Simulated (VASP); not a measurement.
Input of a VASP 6.6.1 run:

File INCAR:

```
ALGO = Normal
EDIFF = 1E-6
ENCUT = 600
GGA = PE
GGA_COMPAT = F
ISIF = 2
ISMEAR = 0
LASPH = T
LCHARG = F
LREAL = Auto
LWAVE = F
NBANDS = 222
NELM = 120
PREC = Accurate
SIGMA = 0.01
```

The input KPOINTS:

```
Automatic mesh
0
Gamma
  2 2 2
  0.5 0.5 0.5
```

Contents of POSCAR:

```
ZrO2
1.0
   -5.1158283606     -5.1158283606      5.1158283606
    5.1158283606      5.1158283606      5.1158283606
   -5.1158283606      5.1158283606     -5.1158283606
Zr O
16 32
Direct
    0.2500000000      0.5000000000      0.2500000000
    0.5000000000      0.5000000000      0.0000000000
    0.2500000000      0.7500000000      0.0000000000
    0.7500000000      0.5000000000      0.7500000000
    0.5000000000      0.7500000000      0.7500000000
    0.2500000000      0.0000000000      0.7500000000
    0.0000000000      0.5000000000      0.5000000000
    0.7500000000      0.7500000000      0.5000000000
    0.5000000000      0.0000000000      0.5000000000
    0.2500000000      0.2500000000      0.5000000000
    0.0000000000      0.7500000000      0.2500000000
    0.7500000000      0.0000000000      0.2500000000
    0.5000000000      0.2500000000      0.2500000000
    0.0000000000      0.0000000000      0.0000000000
    0.7500000000      0.2500000000      0.0000000000
    0.0000000000      0.2500000000      0.7500000000
    0.0000000000      0.2500000000      0.0000000000
    0.2500000000      0.2500000000      0.7500000000
    0.0000000000      0.5000000000      0.7500000000
    0.5000000000      0.2500000000      0.5000000000
    0.2500000000      0.5000000000      0.5000000000
    0.0000000000      0.7500000000      0.5000000000
    0.7500000000      0.2500000000      0.2500000000
    0.5000000000      0.5000000000      0.2500000000
    0.2500000000      0.7500000000      0.2500000000
    0.0000000000      0.0000000000      0.2500000000
    0.7500000000      0.5000000000      0.0000000000
    0.5000000000      0.7500000000      0.0000000000
    0.2500000000      0.0000000000      0.0000000000
    0.7500000000      0.7500000000      0.7500000000
    0.5000000000      0.0000000000      0.7500000000
    0.7500000000      0.0000000000      0.5000000000
    0.0000000000      0.7500000000      0.0000000000
    0.2500000000      0.7500000000      0.7500000000
    0.0000000000      0.0000000000      0.7500000000
    0.5000000000      0.7500000000      0.5000000000
    0.2500000000      0.0000000000      0.5000000000
    0.0000000000      0.2500000000      0.5000000000
    0.7500000000      0.7500000000      0.2500000000
    0.5000000000      0.0000000000      0.2500000000
    0.2500000000      0.2500000000      0.2500000000
    0.0000000000      0.5000000000      0.2500000000
    0.7500000000      0.0000000000      0.0000000000
    0.5000000000      0.2500000000      0.0000000000
    0.2500000000      0.5000000000      0.0000000000
    0.7500000000      0.2500000000      0.7500000000
    0.5000000000      0.5000000000      0.7500000000
    0.7500000000      0.5000000000      0.5000000000
```

Potentials or basis: VASP PAW PBE potentials, release 64 (Zr_sv, O).

Run with:

```sh
$ cat potpaw_PBE.64/Zr_sv/POTCAR potpaw_PBE.64/O/POTCAR > POTCAR
$ mpirun -np 1 vasp_std > vasp.out
```

(1) Predict the pressure.

(2) Estimate the band gap on the k mesh.

Results:

(1) 0.0 GPa.

(2) 3.57 eV.

Caveat: a shifted mesh leaves out Γ, where band edges can lie.

Run time: the PBE single point behind this (48 atoms in its input) needed 10 min (wall time) on one MPI rank of AMD EPYC 9R45 (Zen 5). The host was shared, so the time is rough.
